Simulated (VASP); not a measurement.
# RbVS3 (Pm-3m) in VASP: further runs, part 2 of 3

VASP 6.6.1. The steps go on from the part before.

## 3. Relaxation of cell and atoms, PBE

This run uses another cell than the first one, of 20.89 Å³/atom, 0.992 times its volume.

Input file INCAR:

```
SYSTEM = RbVS3
  ALGO = Normal
  EDIFF = 1E-7
  EDIFFG = -0.01
  ENCUT = 600
  GGA = PE
  IBRION = 2
  ISIF = 3
  ISMEAR = 0
  LASPH = .TRUE.
  LCHARG = .FALSE.
  LREAL = .FALSE.
  LWAVE = .FALSE.
  NELM = 100
  NSW = 100
  PREC = Accurate
  SIGMA = 0.1
```

Input file KPOINTS:

```
k-points
0
G
  8 8 8
  0 0 0
```

Input file POSCAR:

```
RbVS3
1.0
    4.7093028668      0.0000000000      0.0000000000
    0.0000000000      4.7093028668      0.0000000000
    0.0000000000      0.0000000000      4.7093028668
Rb V S
1 1 3
Direct
    0.5000000000      0.5000000000      0.5000000000
    0.0000000000      0.0000000000      0.0000000000
    0.5000000000      0.0000000000      0.0000000000
    0.0000000000      0.5000000000      0.0000000000
    0.0000000000      0.0000000000      0.5000000000
```

Potentials or basis: VASP PAW PBE potentials, release 64 (Rb_sv, V_sv, S).

Command:

```console
$ cat potpaw_PBE.64/Rb_sv/POTCAR potpaw_PBE.64/V_sv/POTCAR potpaw_PBE.64/S/POTCAR > POTCAR
$ mpirun -np 1 vasp_std > vasp.out
```

OUTCAR:

```text
SYSTEM = RbVS3
   EDIFF = 1E-7
   EDIFFG = -0.01
   ENCUT = 600
   GGA = PE
   IBRION = 2
   ISIF = 3
   ISMEAR = 0
   LASPH = .TRUE.
   LREAL = .FALSE.
   NELM = 100
   NSW = 100
   PREC = Accurate

 ion  position               nearest neighbor table
   1  0.500  0.500  0.500-   3 3.33   4 3.33   5 3.33   3 3.33   4 3.33   3 3.33   5 3.33   3 3.33
                             4 3.33   5 3.33   4 3.33   5 3.33   2 4.08   2 4.08   2 4.08   2 4.08
   2  0.000  0.000  0.000-   3 2.35   4 2.35   5 2.35   5 2.35   4 2.35   3 2.35   1 4.08   1 4.08
                             1 4.08   1 4.08   1 4.08   1 4.08   1 4.08   1 4.08
   3  0.500  0.000  0.000-   2 2.35   2 2.35   1 3.33   1 3.33   1 3.33   1 3.33
   4  0.000  0.500  0.000-   2 2.35   2 2.35   1 3.33   1 3.33   1 3.33   1 3.33
   5  0.000  0.000  0.500-   2 2.35   2 2.35   1 3.33   1 3.33   1 3.33   1 3.33

  LATTYP: Found a simple cubic cell.
 ALAT       =     4.7093028668

  Lattice vectors:

 A1 = (   4.7093028668,   0.0000000000,   0.0000000000)
 A2 = (   0.0000000000,   4.7093028668,   0.0000000000)
 A3 = (   0.0000000000,   0.0000000000,   4.7093028668)

Analysis of symmetry for initial positions (statically):
=====================================================================
 Subroutine PRICEL returns:
 Original cell was already a primitive cell.

[... 182 lines left out ...]
  Direction    XX          YY          ZZ          XY          YZ          ZX
  --------------------------------------------------------------------------------------
  -------------------------------------------------------------------------------------
  Total        0.3933986      0.3933986      0.3933986      0.0000000     -0.0000000      0.0000000
  in kB        6.0349480      6.0349480      6.0349480      0.0000000     -0.0000000      0.0000000
  external PRESSURE =       6.0349480 kB  Pullay stress =       0.0000000 kB
[... 65 lines left out ...]
--------------------------------------- Ionic step        3  -------------------------------------------

 number of electron      39.9999988 magnetization

 Free energy of the ion-electron system (eV)
  ---------------------------------------------------
  ext. energy  EPLUGINS =         0.00000000
  ---------------------------------------------------
  free energy    TOTEN  =       -25.73821349 eV

  energy without entropy =      -25.70939414  energy(sigma->0) =      -25.72380381

 E-fermi :   3.9555     XC(G=0):  -9.7892

 val. band max:        3.9484026287   @ k =   0.1250   0.1250   0.1250
 cond. band min:       3.9611506597   @ k =   0.1250   0.1250   0.1250
 fundamental gap:      0.0127480310
 Fermi energy:         3.9555064076

 k-point     1 :       0.0000    0.0000    0.0000
  band No.  band energies     occupation
      1     -61.2889      2.00000
      2     -35.1024      2.00000
      3     -35.1024      2.00000
      4     -35.1024      2.00000
      5     -21.5436      2.00000
      6      -9.3906      2.00000
[... 637 lines left out ...]
     23       4.9410      0.00000
     24       5.5387      0.00000

 [... further k-points ...]
[... 5 lines left out ...]
  --------------------------------------------------------------------------------------
  -------------------------------------------------------------------------------------
  Total        0.0040012      0.0040012      0.0040012     -0.0000000      0.0000000     -0.0000000
  in kB        0.0608718      0.0608718      0.0608718     -0.0000000      0.0000000     -0.0000000
  external PRESSURE =       0.0608718 kB  Pullay stress =       0.0000000 kB
[... 20 lines left out ...]
  FREE ENERGIE OF THE ION-ELECTRON SYSTEM (eV)
  ---------------------------------------------------
  free  energy   TOTEN  =       -25.7382134891 eV

  energy  without entropy=      -25.7093941393  energy(sigma->0) =      -25.72380381

 reached required accuracy - stopping structural energy minimisation
```

OSZICAR:

```text
N       E                     dE             d eps       ncg     rms          rms(c)
DAV:   1     0.367963609524E+03    0.36796E+03   -0.20782E+04  1696   0.174E+03
DAV:   2    -0.955331139328E+00   -0.36892E+03   -0.36534E+03  1992   0.409E+02
DAV:   3    -0.323421916195E+02   -0.31387E+02   -0.30352E+02  2464   0.108E+02
[... 37 lines left out ...]
DAV:   5    -0.257382060912E+02    0.99344E-05   -0.15054E-04  2008   0.640E-02    0.474E-02
DAV:   6    -0.257382162233E+02   -0.10132E-04   -0.40403E-05  2208   0.316E-02    0.158E-02
DAV:   7    -0.257382124934E+02    0.37299E-05   -0.10557E-05  1728   0.157E-02    0.554E-03
DAV:   8    -0.257382129910E+02   -0.49765E-06   -0.98327E-07  2128   0.546E-03    0.517E-03
DAV:   9    -0.257382134004E+02   -0.40939E-06   -0.73570E-08   840   0.165E-03    0.204E-03
DAV:  10    -0.257382134891E+02   -0.88691E-07   -0.64028E-08   840   0.129E-03
   3 F= -.25738213E+02 E0= -.25723804E+02  d E =-.160738E-02
```

It took 2.4 min on 1 thread of Intel Xeon 6975P-C (Granite Rapids), shared host; peak memory 0.31 GiB.

Results:

- Free energy: -25.7382 eV
- Relaxed volume: 21.06 Å³/atom
- Relaxed cell: a = 4.722 Å, b = 4.722 Å, c = 4.722 Å, α = 90.00°, β = 90.00°, γ = 90.00°
- Space group after relaxing (to 0.05 Å): Pm-3m (No. 221)
- Energy gained by relaxing: 0.3 meV/atom
- Ionic steps: 3
- Pressure after relaxing: 0.0 GPa
- Band gap on the k mesh: zero (band 20 reaches 4.29 eV, above the bottom of band 21 at 3.31 eV)

Step by step:
| step | energy change (eV) | largest force (eV/Å) | pressure (GPa) | volume (Å³) |
| --- | --- | --- | --- | --- |
| 1 | 0.0000 | 0.0000 | 0.60 | 104.44 |
| 2 | -0.0014 | 0.0000 | -0.21 | 105.63 |
| 3 | -0.0016 | 0.0000 | 0.01 | 105.31 |

Final structure:
```yaml
crystal:
  lattice:
    - [4.72238, 0.00000, 0.00000]
    - [0.00000, 4.72238, 0.00000]
    - [0.00000, 0.00000, 4.72238]
  atoms:
    - { symbol: Rb, position: [0.50000, 0.50000, 0.50000] }
    - { symbol: V, position: [0.00000, 0.00000, 0.00000] }
    - { symbol: S, position: [0.50000, 0.00000, 0.00000] }
    - { symbol: S, position: [0.00000, 0.50000, 0.00000] }
    - { symbol: S, position: [0.00000, 0.00000, 0.50000] }
```

Caveat: the run has no spin polarisation. With open d or f shells a metallic result of PBE can be an artefact of self-interaction; +U or a hybrid may open a gap.

## 4. Single point, PBE, collinear spin, ferromagnetic start

This run uses another cell than the first one, of 23.46 Å³/atom, 1.115 times its volume.

Input file INCAR:

```
SYSTEM = RbVS3
ALGO = Normal
EDIFF = 1E-7
ENCUT = 520
GGA = PE
ISIF = 2
ISMEAR = 0
ISPIN = 2
LASPH = .True.
LCHARG = .False.
LMAXMIX = 4
LORBIT = 11
LREAL = .False.
LWAVE = .False.
MAGMOM = 0 2 0 0 0
NBANDS = 32
NELM = 150
PREC = Accurate
SIGMA = 0.1
```

Input file KPOINTS:

```
k-points
0
Gamma
  4 4 4
  0 0 0
```

POSCAR: that of step 3 with these lines changed.

```diff
@@ -2,5 +2,5 @@
 1.0
-    4.7093028668      0.0000000000      0.0000000000
-    0.0000000000      4.7093028668      0.0000000000
-    0.0000000000      0.0000000000      4.7093028668
+    4.8953680100      0.0000000000      0.0000000000
+    0.0000000000      4.8953680100      0.0000000000
+    0.0000000000      0.0000000000      4.8953680100
 Rb V S
```

Command:

```console
$ cat potpaw_PBE.64/Rb_sv/POTCAR potpaw_PBE.64/V_sv/POTCAR potpaw_PBE.64/S/POTCAR > POTCAR
$ mpirun -np 1 vasp_std > vasp.out
```

Wall time 35 s (1 thread of Intel Xeon 6975P-C (Granite Rapids), shared host); peak memory 0.26 GiB.

It converged, with:

```
Free energy                                           : -25.5457 eV
Pressure                                              : -6.1 GPa
Band gap on the k mesh                                : zero (filled and empty bands overlap)
Net moment                                            : 0.00 μB per cell
Valence electrons inside the program's atomic spheres : Rb 7.32; V 11.21; S 3.67
```

Levels at points of the mesh, in eV from the Fermi level:
Spin up:
| k point | band 17 | band 18 | band 19 | band 20 | band 21 | band 22 | band 23 | band 24 |
| --- | --- | --- | --- | --- | --- | --- | --- | --- |
| (0.00, 0.00, 0.00) | -0.88 | -0.67 | -0.67 | -0.67 | -0.17 | -0.17 | -0.17 | 0.19 |
| (0.50, 0.00, 0.00) | -2.02 | -1.40 | -0.64 | -0.55 | -0.55 | 0.20 | 0.84 | 0.84 |
| (0.50, 0.50, 0.00) | -2.40 | -1.39 | -1.39 | 0.26 | 0.73 | 0.74 | 0.78 | 0.78 |
| (0.50, 0.50, 0.50) | -3.30 | 0.31 | 0.31 | 0.31 | 0.87 | 0.87 | 0.87 | 3.98 |
Spin down:
```tsv
k point	band 16	band 17	band 18	band 19	band 20	band 21	band 22	band 23	band 24	band 25
(0.00, 0.00, 0.00)	-0.88	-0.88	-0.67	-0.67	-0.67	-0.17	-0.17	-0.17	0.19	0.19
(0.50, 0.00, 0.00)	-2.25	-2.02	-1.40	-0.64	-0.55	-0.55	0.20	0.84	0.84	1.59
(0.50, 0.50, 0.00)	-2.40	-2.40	-1.39	-1.39	0.26	0.73	0.74	0.78	0.78	3.96
(0.50, 0.50, 0.50)	-3.30	-3.30	0.31	0.31	0.31	0.87	0.87	0.87	3.98	3.98
```

With open d or f shells a metallic result of PBE can be an artefact of self-interaction; +U or a hybrid may open a gap.

(Continued in part 3 of 3.)
